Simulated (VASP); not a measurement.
A run of VASP 6.6.1 is set up as follows.

Contents of INCAR:

```
SYSTEM = TiSe2
ALGO = Normal
EDIFF = 1E-6
ENCUT = 400
GGA = PE
GGA_COMPAT = .FALSE.
ISIF = 2
ISMEAR = 0
LASPH = .TRUE.
LCHARG = .FALSE.
LREAL = .FALSE.
LWAVE = .FALSE.
NBANDS = 19
NELM = 120
NELMDL = -8
PREC = Accurate
SIGMA = 0.02
```

KPOINTS

```
k-points
0
G
  11 11 1
  0 0 0
```

Contents of POSCAR:

```
TiSe2
1.0
    3.5360000000      0.0000000000      0.0000000000
   -1.7680000000      3.0622658278      0.0000000000
    0.0000000000      0.0000000000     18.0644416000
Se Ti
2 1
Direct
    0.6790890000      0.3372840000      0.4145830000
    0.3342420000      0.6720990000      0.5848940000
   -0.0028520000     -0.0216690000      0.5014290000
```

Potentials or basis: VASP PAW PBE potentials, release 64 (Se, Ti_sv).

Run with:

```console
$ cat potpaw_PBE.64/Se/POTCAR potpaw_PBE.64/Ti_sv/POTCAR > POTCAR
$ mpirun -np 1 vasp_std > vasp.out
```

Q: Predict the band gap on the k mesh.

A: Zero (bands 12 and 13 overlap by 0.20 eV).

Q: What does it give for the largest force?

A: 0.453 eV/Å.

Forces on the atoms (eV/Å):
```
Se  -0.090 -0.084  0.014
Se   0.158 -0.142  0.372
Ti  -0.068  0.226 -0.386
```

Caveat: there is no dipole correction, which matters where the two faces differ.

The PBE single point behind this (3 atoms in its input) needed 3.1 min of wall time on one MPI rank of AMD EPYC 7R13 (Zen 3). The host was shared with other jobs.
